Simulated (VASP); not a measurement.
A run of VASP 6.6.1:

The input POSCAR:

```
Ta2S
1.0
    2.8048100000      0.0000000000      0.0000000000
    0.0000000000      2.8048100000      0.0000000000
    0.0000000000      0.0000000000      7.5337200000
Ta S
2 1
Direct
    0.5000000000      0.5000000000      0.1859300000
    0.5000000000      0.5000000000      0.8140700000
    0.5000000000      0.5000000000      0.5000000000
```

Contents of INCAR.step1:

```
PREC     = Accurate       # precision mode
ENCUT    = 520            # plane-wave cutoff, eV
EDIFF    = 1E-5           # SCF threshold, eV
ISMEAR   = -1             # smearing method
SIGMA    = 0.05           # smearing width, eV
LREAL    = F              # projectors in reciprocal space
LASPH    = T              # aspherical terms in the spheres
NELM     = 100            # most SCF steps
ALGO     = Normal         # electronic algorithm
ISIF     = 2              # what is computed and relaxed
LWAVE    = T              # write WAVECAR
NBANDS   = 21             # bands
GGA      = PE             # functional
```

INCAR.step2

```
PREC     = Accurate       # precision mode
ENCUT    = 520            # plane-wave cutoff, eV
EDIFF    = 1E-6           # SCF threshold, eV
ISMEAR   = -1             # smearing method
SIGMA    = 0.05           # smearing width, eV
LREAL    = F              # projectors in reciprocal space
LASPH    = T              # aspherical terms in the spheres
NELM     = 100            # most SCF steps
ALGO     = Normal         # electronic algorithm
ISIF     = 2              # what is computed and relaxed
LWAVE    = F              # write WAVECAR
LCHARG   = T              # write CHGCAR
GGA      = PE             # functional
LHFCALC  = T              # exact exchange
AEXX     = 0.5            # exact-exchange fraction
HFSCREEN = 0.2            # screening, 1/A
PRECFOCK = Normal       
LELF     = T              # ELF
LVHAR    = T            
NBANDS   = 21             # bands
ISTART   = 1
```

Contents of KPOINTS:

```
Automatic mesh
0
Gamma
  5 5 2
```

Potentials or basis: VASP PAW PBE potentials, release 64 (Ta_pv, S).

Command:

```sh
$ cat potpaw_PBE.64/Ta_pv/POTCAR potpaw_PBE.64/S/POTCAR > POTCAR
$ cp INCAR.step1 INCAR
$ mpirun -np 1 vasp_std > vasp.out
$ cp INCAR.step2 INCAR
$ mpirun -np 1 vasp_std > vasp.out
```

Hardware: 1 thread of Intel(R) Xeon(R) Platinum 8259CL CPU @ 2.50GHz (Skylake/Cascade Lake) (shared host).

Task: Estimate the wall time of this run.

Result: Run time: 29 min on 1 thread of Intel(R) Xeon(R) Platinum 8259CL CPU @ 2.50GHz (Skylake/Cascade Lake), with other jobs on the host, peak memory 0.29 GiB. Counts: k points 12.
